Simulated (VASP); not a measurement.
Crystal: NiO.

```
Ni O
1.0
     0.00000    2.08590    2.08590
     2.08590    0.00000    2.08590
     2.08590    2.08590    0.00000
Ni O
1 1
Cartesian
  0.0000 0.0000 0.0000
  2.0859 2.0859 2.0859
```

Base run:

- Program: VASP 6.6.1
- Functional: PBE
- Potentials or basis: VASP PAW PBE potentials, release 64 (Ni, O)
- Cutoff: 600 eV
- k mesh: 9 × 9 × 9
- Occupations: methfessel-paxton, width 0.1 eV
- Spin: collinear spin, ferromagnetic start
- Starting moments: [1.1, 0.17] μB
- Fixed moment: 1.2 μB

Its results: pressure 1.1 GPa; site moments Ni +1.02; O +0.15 μB.

Task: After a change of settings the same cell gave: pressure 3.1 GPa; site moments Ni +1.26; O +0.21 μB. Which change was it?
A. fixed moment from 1.2 μB to 1.8 μB; moments at the start from [1.1, 0.17] to [1.59, 0.32]
B. fixed moment from 1.2 μB to 1.5 μB; moments at the start from [1.1, 0.17] to [1.36, 0.24]
C. fixed moment from 1.2 μB to 0.3 μB; moments at the start from [1.1, 0.17] to [0.27, 0.05]
D. fixed moment from 1.2 μB to 0.9 μB; moments at the start from [1.1, 0.17] to [0.84, 0.11]

Result: B.

Caveats: the total moment is fixed, so each spin has its own Fermi level and the state may be an excited one; a cell with one magnetic atom can't hold antiferromagnetic order, which such compounds often take; the cell stands under pressure (at least some runs).

Timing: 5 timed runs behind this (PBE single point; inputs of 2 atoms) needed 12 to 37 s of wall time each (median 30 s), on one MPI rank of Intel Xeon (Emerald Rapids) or Intel Xeon 8481C. Launch command: `mpirun -np 1 vasp_std > vasp.out`. The hosts were shared with other jobs.
